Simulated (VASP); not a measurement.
# Ga2O3 (R-3c) in VASP: relaxation of cell and atoms with LDA

Aim: the relaxation of cell and atoms of Ga2O3 with LDA.

Everything below comes from runs of VASP 6.6.1. Logs are shortened: lines on timing, memory, paths and dates and some standing lists are left out, and cuts for length are marked.

### Step 1. The cell of the first run

It takes space group R-3c (No. 167, trigonal). The conventional cell has a = 5.000 Å, b = 5.000 Å, c = 13.470 Å, α = 90.00°, β = 90.00°, γ = 120.00°. Within 2.6 Å of Ga (site symmetry 3) lie 6 O at 1.93 to 2.08 Å. O (site symmetry 2) has 4 Ga at 1.93 to 2.08 Å and 8 O at 2.64 to 2.84 Å within 2.9 Å.

### Step 2. Relaxation of cell and atoms, LDA

INCAR

```
SYSTEM = Ga2O3
  PREC = Accurate
  ENCUT = 600
  EDIFF = 1E-7
  ISMEAR = 0
  SIGMA = 0.02
  LREAL = .FALSE.
  LASPH = .TRUE.
  NELM = 120
  ALGO = Normal
  ISIF = 3
  LWAVE = .FALSE.
  LCHARG = .FALSE.
  GGA = CA
  IBRION = 2
  NSW = 100
  EDIFFG = -0.002
  GGA_COMPAT = .FALSE.
  NELMIN = 4
```

KPOINTS

```
Automatic mesh
0
G
  6 6 6
  0 0 0
```

POSCAR

```
Ga2O3
1.0
    2.5000000000      1.4433757000      4.4900000000
   -2.5000000000      1.4433757000      4.4900000000
    0.0000000000     -2.8867513000      4.4900000000
Ga O
4 6
Direct
    0.3550000000      0.3550000000      0.3550000000
    0.1450000000      0.1450000000      0.1450000000
    0.6450000000      0.6450000000      0.6450000000
    0.8550000000      0.8550000000      0.8550000000
    0.5550000000      0.9450000000      0.2500000000
    0.2500000000      0.5550000000      0.9450000000
    0.9450000000      0.2500000000      0.5550000000
    0.4450000000      0.0550000000      0.7500000000
    0.7500000000      0.4450000000      0.0550000000
    0.0550000000      0.7500000000      0.4450000000
```

Potentials or basis: VASP PAW LDA potentials, release 64 (Ga_d, O).

Run with:

```sh
$ cat potpaw_LDA.64/Ga_d/POTCAR potpaw_LDA.64/O/POTCAR > POTCAR
$ mpirun -np 1 vasp_std > vasp.out
```

OUTCAR:

```text
SYSTEM = Ga2O3
   PREC = Accurate
   ENCUT = 600
   EDIFF = 1E-7
   ISMEAR = 0
   LREAL = .FALSE.
   LASPH = .TRUE.
   NELM = 120
   ISIF = 3
   GGA = CA
   IBRION = 2
   NSW = 100
   EDIFFG = -0.002
   NELMIN = 4

 ion  position               nearest neighbor table
   1  0.355  0.355  0.355-   8 1.93   9 1.93  10 1.93   6 2.08   5 2.08   7 2.08   2 2.83
   2  0.145  0.145  0.145-   8 1.93  10 1.93   9 1.93   7 2.08   5 2.08   6 2.08   1 2.83
   3  0.645  0.645  0.645-   5 1.93   6 1.93   7 1.93   9 2.08   8 2.08  10 2.08   4 2.83
   4  0.855  0.855  0.855-   5 1.93   7 1.93   6 1.93  10 2.08   8 2.08   9 2.08   3 2.83
   5  0.555  0.945  0.250-   3 1.93   4 1.93   1 2.08   2 2.08
   6  0.250  0.555  0.945-   3 1.93   4 1.93   1 2.08   2 2.08
   7  0.945  0.250  0.555-   4 1.93   3 1.93   2 2.08   1 2.08
   8  0.445  0.055  0.750-   1 1.93   2 1.93   3 2.08   4 2.08
   9  0.750  0.445  0.055-   1 1.93   2 1.93   3 2.08   4 2.08
  10  0.055  0.750  0.445-   2 1.93   1 1.93   4 2.08   3 2.08

  LATTYP: Found a trigonal (rhomboedric) cell.
 ALAT       =     5.3379240732
 COS(alpha) =     0.5613024302

  Lattice vectors:

 A1 = (   2.5000000000,   1.4433757000,   4.4900000000)
 A2 = (  -2.5000000000,   1.4433757000,   4.4900000000)
 A3 = (   0.0000000000,  -2.8867513000,   4.4900000000)

Analysis of symmetry for initial positions (statically):
=====================================================================
 Subroutine PRICEL returns:
 Original cell was already a primitive cell.

 Routine SETGRP: Setting up the symmetry group for a
 trigonal (rhombohedral) supercell.

 Subroutine GETGRP returns: Found 12 space group operations
 (whereof  6 operations were pure point group operations)
 out of a pool of 12 trial point group operations.

The static configuration has the point symmetry S_6 .
 The point group associated with its full space group is D_3d.

Analysis of symmetry for dynamics (positions and initial velocities):
=====================================================================
 Subroutine PRICEL returns:
 Original cell was already a primitive cell.

 Routine SETGRP: Setting up the symmetry group for a
 trigonal (rhombohedral) supercell.

 Subroutine GETGRP returns: Found 12 space group operations
 (whereof  6 operations were pure point group operations)
 out of a pool of 12 trial point group operations.

The dynamic configuration has the point symmetry S_6 .
 The point group associated with its full space group is D_3d.

 Subroutine INISYM returns: Found 12 space group operations
 (whereof  6 operations are pure point group operations),
 and found     1 'primitive' translations

----------------------------------------------------------------------------------------

                                     Primitive cell

  volume of cell :      97.2114

  direct lattice vectors                    reciprocal lattice vectors
     2.500000000  1.443375700  4.490000000     0.200000000  0.115470054  0.074239049
    -2.500000000  1.443375700  4.490000000    -0.200000000  0.115470054  0.074239049
     0.000000000 -2.886751300  4.490000000     0.000000000 -0.230940109  0.074239051

  length of vectors
     5.337924073  5.337924073  5.337924041     0.242579409  0.242579409  0.242579411

  position of ions in fractional coordinates (direct lattice)
     0.355000000  0.355000000  0.355000000
     0.145000000  0.145000000  0.145000000
     0.645000000  0.645000000  0.645000000
     0.855000000  0.855000000  0.855000000
     0.555000000  0.945000000  0.250000000
     0.250000000  0.555000000  0.945000000
     0.945000000  0.250000000  0.555000000
     0.445000000  0.055000000  0.750000000
     0.750000000  0.445000000  0.055000000
     0.055000000  0.750000000  0.445000000

  ion indices of the primitive-cell ions
   primitive index   ion index
                 1           1
                 2           2
                 3           3
                 4           4
                 5           5
                 6           6
                 7           7
                 8           8
                 9           9
                10          10

----------------------------------------------------------------------------------------

 KPOINTS: Automatic mesh

Automatic generation of k-mesh.
 Grid dimensions read from file:
 generate k-points for:    6    6    6

 Generating k-lattice:

  Cartesian coordinates                     Fractional coordinates (reciprocal lattice)
     0.033333333  0.019245009  0.012373175     0.166666667  0.000000000 -0.000000000
    -0.033333333  0.019245009  0.012373175     0.000000000  0.166666667 -0.000000000
     0.000000000 -0.038490018  0.012373175    -0.000000000 -0.000000000  0.166666667

  Length of vectors
     0.040429902  0.040429902  0.040429902

  Shift w.r.t. Gamma in fractional coordinates (k-lattice)
     0.000000000  0.000000000  0.000000000

 Subroutine IBZKPT returns following result:
 ===========================================

 Found     32 irreducible k-points:

 Following reciprocal coordinates:
            Coordinates               Weight
  0.000000  0.000000  0.000000      1.000000
  0.166667 -0.000000  0.000000      6.000000
  0.333333  0.000000  0.000000      6.000000
  0.500000  0.000000  0.000000      3.000000
  0.166667  0.166667  0.000000      6.000000
  0.333333  0.166667  0.000000     12.000000
[... 16 lines left out ...]
  0.500000  0.500000  0.166667      6.000000
 -0.333333  0.500000  0.166667     12.000000
 [... further k-points ...]
   k-points           NKPTS =     32   k-points in BZ     NKDIM =     32   number of bands    NBANDS=     52
   number of dos      NEDOS =    301   number of ions     NIONS =     10
   total plane-waves  NPLWV = 110592
   dimension x,y,z NGX =    48 NGY =   48 NGZ =   48
   dimension x,y,z NGXF=    96 NGYF=   96 NGZF=   96
   ions per type =               4   6
   NGX,Y,Z   is equivalent  to a cutoff of  14.95, 14.95, 14.95 a.u.
   NGXF,Y,Z  is equivalent  to a cutoff of  29.90, 29.90, 29.90 a.u.
 SYSTEM =  Ga2O3
   PREC   = accura    normal or accurate (medium, high low for compatibility)
   ISTART =      0    job   : 0-new  1-cont  2-samecut
   ICHARG =      2    charge: 1-file 2-atom 10-const
   ISPIN  =      1    spin polarized calculation?
   LNONCOLLINEAR =      F non collinear calculations
   LSORBIT =      F    spin-orbit coupling
   LASPH  =      T    aspherical Exc in radial PAW
   ENCUT  =  600.0 eV  44.10 Ry    6.64 a.u.  10.66 10.66 10.66*2*pi/ulx,y,z
   NELM   =    120;   NELMIN=  4; NELMDL= -5     # of ELM steps
   EDIFF  = 0.1E-06   stopping-criterion for ELM
   LREAL  =      F    real-space projection
   EDIFFG = -.2E-02   stopping-criterion for IOM
   NSW    =    100    number of steps for IOM
   IBRION =      2    ionic relax: 0-MD 1-quasi-New 2-CG
   NFREE  =      1    steps in history (QN), initial steepest desc. (CG)
   ISIF   =      3    stress and relaxation
   ISYM   =      2    0-nonsym 1-usesym 2-fastsym
   POTIM  = 0.5000    time-step for ionic-motion
   TEBEG  =    0.0;   TEEND  =   0.0 temperature during run
   PSTRESS=    0.0 pullay stress
   NELECT =      88.0000    total number of electrons
   NUPDOWN=      -1.0000    fix difference up-down
   EMIN   =  10.00;   EMAX   =-10.00  energy-range for DOS
   EFERMI =   0.00;   METHOD = LEGACY
   ISMEAR =     0;   SIGMA  =   0.02  broadening in eV -4-tet -1-fermi 0-gaus
   EFERMI_NEDOS =   21; number of points for ismear=-14 and -15
   IALGO  =     38    algorithm
   IMIX   =      4    mixing-type and parameters
     AMIX     =   0.40;   BMIX     =  1.00
     AMIX_MAG =   1.60;   BMIX_MAG =  1.00
  volume/ion in A,a.u.               =       9.72        65.60
  Fermi-wavevector in a.u.,A,eV,Ry     =   1.583665  2.992693 34.123353  2.507996
  Thomas-Fermi vector in A             =   2.683401
   LORBIT       =      0    0 simple, 1 ext, 2 COOP (PROOUT), +10 PAW based schemes
   GGA     = CA    functional components
   LHFCALC =     F    Hartree Fock is set to
   AEXX    =    0.0000 exact exchange contribution
   IVDW    =     0    specifies the selected vdW correction
   LEPSILON=     F    determine dielectric tensor
   LRPA    =     F    only Hartree local field effects (RPA)
 conjugate gradient relaxation of ions
 non-spin polarized calculation
 Gauss-broadening in eV      SIGMA  =   0.02
  energy-cutoff  :      600.00
  volume of cell :       97.21
 maximum number of plane-waves:      3266
 NGX is ok and might be reduce to    48
   NGX = 21   NGY = 21   NGZ = 21

--------------------------------------- Ionic step        1  -------------------------------------------

 number of electron      88.0000005 magnetization

 Free energy of the ion-electron system (eV)
  ---------------------------------------------------
  ext. energy  EPLUGINS =         0.00000000
  ---------------------------------------------------
  free energy    TOTEN  =       -68.24330146 eV

  energy without entropy =      -68.24330146  energy(sigma->0) =      -68.24330146

------------------------ aborting loop because EDIFF is reached ----------------------------------------

  FORCE on cell =-STRESS in cart. coord.  units (eV):
  Direction    XX          YY          ZZ          XY          YZ          ZX
  --------------------------------------------------------------------------------------
  -------------------------------------------------------------------------------------
  Total       -3.6026721     -3.6026721     -3.3454535     -0.0000000     -0.0000000      0.0000000
  in kB      -59.3770122    -59.3770117    -55.1376943     -0.0000000     -0.0000004      0.0000000
  external PRESSURE =     -57.9639061 kB  Pullay stress =       0.0000000 kB
[... 113 lines left out ...]
  FREE ENERGIE OF THE ION-ELECTRON SYSTEM (eV)
  ---------------------------------------------------
  free  energy   TOTEN  =       -68.2928863725 eV

  energy  without entropy=      -68.2928863725  energy(sigma->0) =      -68.29288637

[... ionic steps 4 to 8 ...]

--------------------------------------- Ionic step        9  -------------------------------------------

 number of electron      88.0000001 magnetization

------------------------ aborting loop because EDIFF is reached ----------------------------------------

  FORCE on cell =-STRESS in cart. coord.  units (eV):
  Direction    XX          YY          ZZ          XY          YZ          ZX
  --------------------------------------------------------------------------------------
  -------------------------------------------------------------------------------------
  Total        0.1249150      0.1249150      0.0576892     -0.0000000      0.0000000      0.0000000
  in kB        2.1141989      2.1141989      0.9763960     -0.0000000      0.0000000      0.0000000
  external PRESSURE =       1.7349313 kB  Pullay stress =       0.0000000 kB
[... 73 lines left out ...]
  energy  without entropy=      -68.2967387041  energy(sigma->0) =      -68.29673870

--------------------------------------- Ionic step       11  -------------------------------------------

 number of electron      88.0000002 magnetization

 Free energy of the ion-electron system (eV)
  ---------------------------------------------------
  ext. energy  EPLUGINS =         0.00000000
  ---------------------------------------------------
  free energy    TOTEN  =       -68.29675185 eV

  energy without entropy =      -68.29675185  energy(sigma->0) =      -68.29675185

 E-fermi :   4.5943     XC(G=0): -12.8593

 val. band max:        4.4733379572   @ k =  -0.1667   0.1667   0.0000
 cond. band min:       7.4583129068   @ k =   0.0000   0.0000   0.0000
 fundamental gap:      2.9849749495
 Fermi energy:         4.5943016444

 k-point     1 :       0.0000    0.0000    0.0000
  band No.  band energies     occupation
      1     -14.4917      2.00000
      2     -12.3381      2.00000
      3     -12.3381      2.00000
      4     -12.2824      2.00000
      5     -12.2659      2.00000
      6     -12.2659      2.00000
[... 1309 lines left out ...]
     51      14.3636      0.00000
     52      15.2293      0.00000

 [... further k-points ...]

------------------------ aborting loop because EDIFF is reached ----------------------------------------

  FORCE on cell =-STRESS in cart. coord.  units (eV):
  Direction    XX          YY          ZZ          XY          YZ          ZX
  --------------------------------------------------------------------------------------
  -------------------------------------------------------------------------------------
  Total       -0.0024123     -0.0024123     -0.0087778     -0.0000000     -0.0000000      0.0000000
  in kB       -0.0407983     -0.0407983     -0.1484537     -0.0000000     -0.0000000      0.0000000
  external PRESSURE =      -0.0766835 kB  Pullay stress =       0.0000000 kB
[... 25 lines left out ...]
  FREE ENERGIE OF THE ION-ELECTRON SYSTEM (eV)
  ---------------------------------------------------
  free  energy   TOTEN  =       -68.2967518509 eV

  energy  without entropy=      -68.2967518509  energy(sigma->0) =      -68.29675185

 reached required accuracy - stopping structural energy minimisation
```

It took 46 min on 1 thread of Intel Xeon 8259CL, shared host; peak memory 0.35 GiB.

Results:

- Free energy: -68.2968 eV
- Relaxed volume: 9.47 Å³/atom
- Relaxed cell: a = 5.286 Å, b = 5.286 Å, c = 5.286 Å, α = 55.98°, β = 55.98°, γ = 55.98°
- Space group after relaxing (to 0.1 Å): R-3c (No. 167)
- Energy gained by relaxing: 5.3 meV/atom
- Ionic steps: 11
- Pressure after relaxing: 0.0 GPa
- Band gap on the k mesh: 2.98 eV (least direct gap 3.26 eV)

Step by step:
```csv
step,energy change (eV),largest force (eV/Å),pressure (GPa),volume (Å³)
1,0.0000,0.1911,-5.80,97.21
2,-0.0031,0.0710,6.54,92.35
3,-0.0496,0.1124,0.17,94.70
4,-0.0496,0.1105,0.30,94.65
5,-0.0524,0.0573,0.14,94.69
6,-0.0528,0.0603,0.09,94.72
7,-0.0533,0.0186,-0.13,94.80
8,-0.0534,0.0046,-0.22,94.83
9,-0.0534,0.0097,0.17,94.66
10,-0.0534,0.0037,0.01,94.73
11,-0.0535,0.0011,-0.01,94.73
```

Final structure:
```
Ga O
1.0
     2.48099    1.43240    4.44288
    -2.48099    1.43240    4.44288
     0.00000   -2.86480    4.44288
Ga O
4 6
Direct
  0.35572 0.35572 0.35572
  0.14428 0.14428 0.14428
  0.64428 0.64428 0.64428
  0.85572 0.85572 0.85572
  0.55252 0.94748 0.25000
  0.25000 0.55252 0.94748
  0.94748 0.25000 0.55252
  0.44748 0.05252 0.75000
  0.75000 0.44748 0.05252
  0.05252 0.75000 0.44748
```
